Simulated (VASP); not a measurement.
# CoO: single point with PBE+U

CoO:

```
CELL_PARAMETERS angstrom
2.56380 0.00000 0.00000
0.00000 2.56380 0.00000
0.00000 0.00000 2.56380
ATOMIC_POSITIONS crystal
Co 0.00000 0.00000 0.00000
O 0.50000 0.50000 0.50000
```

```json
{
  "Program": "VASP 6.6.1",
  "Task": "single point",
  "Functional": "PBE",
  "Potentials or basis": "VASP PAW PBE potentials, release 64 (Co, O)",
  "Cutoff": "520 eV",
  "k mesh": "10 × 10 × 10",
  "Occupations": "gaussian, width 0.02 eV",
  "Spin": "no spin polarisation",
  "Hubbard terms": "Co d U = 3.32 eV"
}
```

- Pressure: -5.1 GPa
- Band gap on the k mesh: zero (an odd number of electrons rules out a gap without spin polarisation)

Levels at points of the mesh, in eV from the Fermi level:
```csv
k point,band 3,band 4,band 5,band 6,band 7,band 8,band 9,band 10,band 11,band 12
"(0.00, 0.00, 0.00)",-3.70,-2.98,-2.98,-2.98,-0.12,-0.12,-0.12,1.84,15.89,15.89
"(0.50, 0.00, 0.00)",-3.90,-3.90,-3.27,-0.57,-0.01,1.11,1.11,7.23,9.22,16.93
"(0.50, 0.50, 0.00)",-6.50,-3.13,-2.07,-1.02,-0.86,-0.86,-0.38,7.06,12.29,12.29
"(0.50, 0.50, 0.50)",-7.13,-7.13,-0.34,-0.34,1.45,1.45,1.45,7.77,7.77,7.77
```

Eigenvalues of the final occupation matrices:
```csv
site,spin,trace,eigenvalues
site 1 d,1,3.74,0.63 0.63 0.63 0.93 0.93
site 1 d,2,3.74,0.63 0.63 0.63 0.93 0.93
```

Wall time 26 s on 1 thread of Intel Xeon 8259CL, with other jobs on the host, peak memory 0.13 GiB.

Caveat: the cell stands under tension; an odd number of electrons without spin polarisation forces a metal; a magnetic or distorted state may lie lower; the run has no spin polarisation; U without spin polarisation on a metal has little footing. Spin polarisation is off, so any magnetic state and its effect on volume and gap are missing.
